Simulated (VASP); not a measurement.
# Mg2Si (Fm-3m) in VASP: notebook, part 2 of 3

VASP 6.6.1. The steps go on from the part before.

### 3 Single point, PBE+D4

Input file INCAR:

```
PREC = Accurate
ENCUT = 600
EDIFF = 1E-6
ISMEAR = 0
SIGMA = 0.01
LREAL = False
LASPH = True
NELM = 120
ALGO = Normal
ISIF = 2
LWAVE = False
LCHARG = True
GGA = PE
IVDW = 13
LELF = True
LVHAR = True
NBANDS = 11
GGA_COMPAT = False
```

Input file KPOINTS:

```
Automatic mesh
0
Gamma
  6 6 6
```

Input file POSCAR:

```
Mg2Si
1.0
    0.0000000000      3.1689705500      3.1689705500
    3.1689705500      0.0000000000      3.1689705500
    3.1689705500      3.1689705500      0.0000000000
Mg Si
2 1
Direct
    0.2500000000      0.2500000000      0.2500000000
    0.7500000000      0.7500000000      0.7500000000
    0.0000000000      0.0000000000      0.0000000000
```

Potentials or basis: VASP PAW PBE potentials, release 64 (Mg, Si).

The run is started by

```
$ cat potpaw_PBE.64/Mg/POTCAR potpaw_PBE.64/Si/POTCAR > POTCAR
$ mpirun -np 1 vasp_std > vasp.out
```

OUTCAR:

```text
PREC = Accurate
   ENCUT = 600
   EDIFF = 1E-6
   ISMEAR = 0
   LREAL = False
   LASPH = True
   NELM = 120
   ISIF = 2
   GGA = PE
   IVDW = 13

 ion  position               nearest neighbor table
   1  0.250  0.250  0.250-   3 2.74   3 2.74   3 2.74   3 2.74   2 3.17   2 3.17   2 3.17   2 3.17
                             2 3.17   2 3.17
   2  0.750  0.750  0.750-   3 2.74   3 2.74   3 2.74   3 2.74   1 3.17   1 3.17   1 3.17   1 3.17
                             1 3.17   1 3.17
   3  0.000  0.000  0.000-   2 2.74   2 2.74   2 2.74   1 2.74   1 2.74   1 2.74   2 2.74   1 2.74

  LATTYP: Found a face centered cubic cell.
 ALAT       =     6.3379411000

  Lattice vectors:

 A1 = (   0.0000000000,   3.1689705500,   3.1689705500)
 A2 = (   3.1689705500,   0.0000000000,   3.1689705500)
 A3 = (   3.1689705500,   3.1689705500,   0.0000000000)

Analysis of symmetry for initial positions (statically):
=====================================================================
 Subroutine PRICEL returns:
 Original cell was already a primitive cell.

 Routine SETGRP: Setting up the symmetry group for a
 face centered cubic supercell.

 Subroutine GETGRP returns: Found 48 space group operations
 (whereof 48 operations were pure point group operations)
 out of a pool of 48 trial point group operations.

The static configuration has the point symmetry O_h .

Analysis of symmetry for dynamics (positions and initial velocities):
=====================================================================
 Subroutine PRICEL returns:
 Original cell was already a primitive cell.

 Routine SETGRP: Setting up the symmetry group for a
 face centered cubic supercell.

 Subroutine GETGRP returns: Found 48 space group operations
 (whereof 48 operations were pure point group operations)
 out of a pool of 48 trial point group operations.

The dynamic configuration has the point symmetry O_h .

 Subroutine INISYM returns: Found 48 space group operations
 (whereof 48 operations are pure point group operations),
 and found     1 'primitive' translations

----------------------------------------------------------------------------------------

                                     Primitive cell

  volume of cell :      63.6480

  direct lattice vectors                    reciprocal lattice vectors
     0.000000000  3.168970550  3.168970550    -0.157779945  0.157779945  0.157779945
     3.168970550  0.000000000  3.168970550     0.157779945 -0.157779945  0.157779945
     3.168970550  3.168970550  0.000000000     0.157779945  0.157779945 -0.157779945

  length of vectors
     4.481601131  4.481601131  4.481601131     0.273282882  0.273282882  0.273282882

  position of ions in fractional coordinates (direct lattice)
     0.250000000  0.250000000  0.250000000
     0.750000000  0.750000000  0.750000000
     0.000000000  0.000000000  0.000000000

  ion indices of the primitive-cell ions
   primitive index   ion index
                 1           1
                 2           2
                 3           3

----------------------------------------------------------------------------------------

 KPOINTS: Automatic mesh

Automatic generation of k-mesh.
 Grid dimensions read from file:
 generate k-points for:    6    6    6

 Generating k-lattice:

  Cartesian coordinates                     Fractional coordinates (reciprocal lattice)
    -0.026296658  0.026296658  0.026296658     0.166666667  0.000000000  0.000000000
     0.026296658 -0.026296658  0.026296658     0.000000000  0.166666667  0.000000000
     0.026296658  0.026296658 -0.026296658     0.000000000  0.000000000  0.166666667

[... 36 lines left out ...]
   NGXF,Y,Z  is equivalent  to a cutoff of  26.71, 26.71, 26.71 a.u.
 SYSTEM =  unknown system
   PREC   = accura    normal or accurate (medium, high low for compatibility)
   ISTART =      0    job   : 0-new  1-cont  2-samecut
   ICHARG =      2    charge: 1-file 2-atom 10-const
   ISPIN  =      1    spin polarized calculation?
   LNONCOLLINEAR =      F non collinear calculations
   LSORBIT =      F    spin-orbit coupling
   LASPH  =      T    aspherical Exc in radial PAW
   ENCUT  =  600.0 eV  44.10 Ry    6.64 a.u.   8.95  8.95  8.95*2*pi/ulx,y,z
   NELM   =    120;   NELMIN=  2; NELMDL= -5     # of ELM steps
   EDIFF  = 0.1E-05   stopping-criterion for ELM
   LREAL  =      F    real-space projection
   EDIFFG = 0.1E-04   stopping-criterion for IOM
   NSW    =      0    number of steps for IOM
   IBRION =     -1    ionic relax: 0-MD 1-quasi-New 2-CG
   NFREE  =      0    steps in history (QN), initial steepest desc. (CG)
   ISIF   =      2    stress and relaxation
   ISYM   =      2    0-nonsym 1-usesym 2-fastsym
   POTIM  = 0.5000    time-step for ionic-motion
   TEBEG  =    0.0;   TEEND  =   0.0 temperature during run
   PSTRESS=    0.0 pullay stress
   NELECT =       8.0000    total number of electrons
   NUPDOWN=      -1.0000    fix difference up-down
   EMIN   =  10.00;   EMAX   =-10.00  energy-range for DOS
   EFERMI =   0.00;   METHOD = LEGACY
   ISMEAR =     0;   SIGMA  =   0.01  broadening in eV -4-tet -1-fermi 0-gaus
   EFERMI_NEDOS =   21; number of points for ismear=-14 and -15
   IALGO  =     38    algorithm
   IMIX   =      4    mixing-type and parameters
     AMIX     =   0.40;   BMIX     =  1.00
     AMIX_MAG =   1.60;   BMIX_MAG =  1.00
  volume/ion in A,a.u.               =      21.22       143.17
  Fermi-wavevector in a.u.,A,eV,Ry     =   0.820056  1.549680  9.149798  0.672491
  Thomas-Fermi vector in A             =   1.930970
   LORBIT       =      0    0 simple, 1 ext, 2 COOP (PROOUT), +10 PAW based schemes
   GGA     = PE    functional components
   LHFCALC =     F    Hartree Fock is set to
   AEXX    =    0.0000 exact exchange contribution
   IVDW    =    13    specifies the selected vdW correction
   LEPSILON=     F    determine dielectric tensor
   LRPA    =     F    only Hartree local field effects (RPA)
 non-spin polarized calculation
 Gauss-broadening in eV      SIGMA  =   0.01
  energy-cutoff  :      600.00
  volume of cell :       63.65
 maximum number of plane-waves:      2158
   NGX = 17   NGY = 17   NGZ = 17

 number of electron       8.0000000 magnetization

 Free energy of the ion-electron system (eV)
  ---------------------------------------------------
  ext. energy  EPLUGINS =         0.00000000
  ---------------------------------------------------
  free energy    TOTEN  =        -8.89485787 eV

  energy without entropy =       -8.89485787  energy(sigma->0) =       -8.89485787

 E-fermi :   3.6969     XC(G=0):  -8.8072

 val. band max:        3.6426322303   @ k =   0.0000   0.0000   0.0000
 cond. band min:       3.8363232198   @ k =   0.5000   0.5000   0.0000
 fundamental gap:      0.1936909895
 Fermi energy:         3.6968926635

 k-point     1 :       0.0000    0.0000    0.0000
  band No.  band energies     occupation
      1      -5.4964      2.00000
      2       3.6426      2.00000
      3       3.6426      2.00000
      4       3.6426      2.00000
      5       5.5547      0.00000
      6       6.2131      0.00000
      7       6.2131      0.00000
      8       6.2131      0.00000
      9       9.2878      0.00000
     10       9.2878      0.00000
     11      10.1747      0.00000
[... 197 lines left out ...]
 k-point    16 :      -0.3333    0.5000    0.1667
  band No.  band energies     occupation
      1      -3.4597      2.00000
      2      -0.4287      2.00000
      3       0.6390      2.00000
      4       1.1079      2.00000
      5       5.3810      0.00000
      6       5.7799      0.00000
      7       8.6979      0.00000
      8       8.8251      0.00000
      9      11.8595      0.00000
     10      12.1075      0.00000
     11      12.4011      0.00000

------------------------ aborting loop because EDIFF is reached ----------------------------------------

  DFT-D4 for vdW energy calculation

  Edisp (eV):   -0.63970

  FORCE on cell =-STRESS in cart. coord.  units (eV):
  Direction    XX          YY          ZZ          XY          YZ          ZX
  --------------------------------------------------------------------------------------
  -------------------------------------------------------------------------------------
  Total      -0.44916    -0.44916    -0.44916    -0.00000     0.00000    -0.00000
  in kB     -11.30642   -11.30642   -11.30642    -0.00000     0.00000    -0.00000
  external pressure =      -11.31 kB  Pullay stress =        0.00 kB

 VOLUME and BASIS-vectors are now :
 -----------------------------------------------------------------------------
  energy-cutoff  :      600.00
  volume of cell :       63.65
      direct lattice vectors                 reciprocal lattice vectors
     0.000000000  3.168970550  3.168970550    -0.157779945  0.157779945  0.157779945
     3.168970550  0.000000000  3.168970550     0.157779945 -0.157779945  0.157779945
     3.168970550  3.168970550  0.000000000     0.157779945  0.157779945 -0.157779945

 POSITION                                       TOTAL-FORCE (eV/Angst)
 -----------------------------------------------------------------------------------
      1.58449      1.58449      1.58449        -0.000000     -0.000000     -0.000000
      4.75346      4.75346      4.75346         0.000000      0.000000      0.000000
      0.00000      0.00000      0.00000         0.000000     -0.000000     -0.000000
 -----------------------------------------------------------------------------------
    total drift:                               -0.000000     -0.000000     -0.000000

  FREE ENERGIE OF THE ION-ELECTRON SYSTEM (eV)
  ---------------------------------------------------
  free  energy   TOTEN  =        -9.5345531486 eV

  energy  without entropy=       -9.5345531486  energy(sigma->0) =       -9.53455315
```

stdout:

```text
POSCAR found type information on POSCAR MgSi
 POSCAR found :  2 types and       3 ions
 scaLAPACK will be used
 LDA part: xc-table for (Slater+PW92), standard interpolation
 POSCAR, INCAR and KPOINTS ok, starting setup
 FFT: planning ... GRIDC
 FFT: planning ... GRID_SOFT
 FFT: planning ... GRID
 WAVECAR not read
 entering main loop
```

It took 12 s on 1 thread of Intel Xeon 8259CL, shared host; peak memory 0.2 GiB.

What came out:

```yaml
Free_energy: -9.5346 eV
Pressure: -1.1 GPa
Band_gap_on_the_k_mesh: 0.19 eV (least direct gap 1.91 eV)
Dispersion_energy_per_atom: -0.213 eV
```

Caveat: semilocal functionals underestimate gaps, and a narrow one can read as zero. A k mesh can miss the band edges.

[end of part 2 of 3]
